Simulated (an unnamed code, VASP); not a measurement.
## One calculation of HfS2, two programs

The input INCAR:

```
PREC = Accurate
ENCUT = 400
EDIFF = 1E-6
ISMEAR = 0
SIGMA = 0.04
LREAL = F
LASPH = T
NELM = 120
ALGO = Normal
ISIF = 2
LWAVE = F
LCHARG = F
LDIPOL = T
IDIPOL = 3
DIPOL = 0.5 0.5 0.624
GGA = PE
IVDW = 12
NBANDS = 18
GGA_COMPAT = F
NELMDL = -8
```

Contents of KPOINTS:

```
regular mesh
0
Gamma
  12 12 1
```

POSCAR

```
HfS2
1.0
    3.6644075762      0.0000000000      0.0000000000
   -1.8322037881      3.1734700508      0.0000000000
    0.0000000000      0.0000000000     24.0400000000
S Hf
2 1
Direct
    0.0000000000      0.0000000000      0.5640812206
    0.3333333333      0.6666666667      0.6832363676
    0.6666666667      0.3333333333      0.6236198793
```

Input for the unnamed code:

```yaml
crystal:
  lattice:
    - [3.6644075762, 0.0, 0.0]
    - [-1.8322037881, 3.1734700508, 0.0]
    - [0.0, 0.0, 24.04]
  atoms:
    - { symbol: S, position: [0.0, 0.0, 0.5640812206] }
    - { symbol: Hf, position: [0.6666666667, 0.3333333333, 0.6236198793] }
    - { symbol: S, position: [0.3333333333, 0.6666666667, 0.6832363676] }
basis:
  ecutwfc: 420
kpoints:
  mp_grid: { grid: [12, 12, 1] }
hamiltonian:
  xc: pbe
  dispersion: d3bj
  pseudopotentials: { kind: paw, paw: { folder: soft_1 } }
scf:
  occupations: { method: gaussian, width: 0.04 }
  n_extra_bands: 7
  max_iter: 160
output:
  forces: true
  eigenvalues: true
efield:
  axis: 3
  dipole_correction: true
```

Alike in both runs: task single point; functional PBE; dispersion D3(BJ); k mesh 12 × 12 × 1; occupations gaussian, width 0.04 eV; no spin polarisation.

```csv
,VASP,unnamed code
version,VASP 6.6.1,unnamed code
potentials or method,"VASP PAW PBE potentials, release 64 (S, Hf_pv)","scalar-relativistic, plane waves, PAW"
plane-wave cutoff (eV),400,420
valence electrons in the cell,22,38
```

```csv
,VASP,unnamed code,unnamed code less VASP
gap on the k mesh at the Fermi level (eV),1.39,1.37,-0.013
least direct gap on the mesh (eV),2.10,2.08,-0.017
rms of the force components (eV/Å),0.018,0.015,-0.0038
```

VASP's potentials hold 22 valence electrons a cell and the unnamed code's 38, so a difference there can come from the potentials and not from the codes.

Neither program's run includes spin-orbit coupling.

How long it took:

|  | unnamed code | VASP |
| --- | --- | --- |
| wall time | 9.2 s | not given |
| run on | 2 threads | 1 core |
| processor | Arm Neoverse V1 | Intel Xeon 8259CL |
| launch command | `dft run input.yaml --threads 2 --pin off --max-ram 5120MiB --backend cpu --events-out ev --progress --plain --runs-dir out` | `mpirun -np 1 vasp_std > vasp.out` |

Each time is that of a single run on a shared host, so it is rough. A run may also have computed things that aren't shown. The unnamed code was a development build. These times show the scale of the cost.
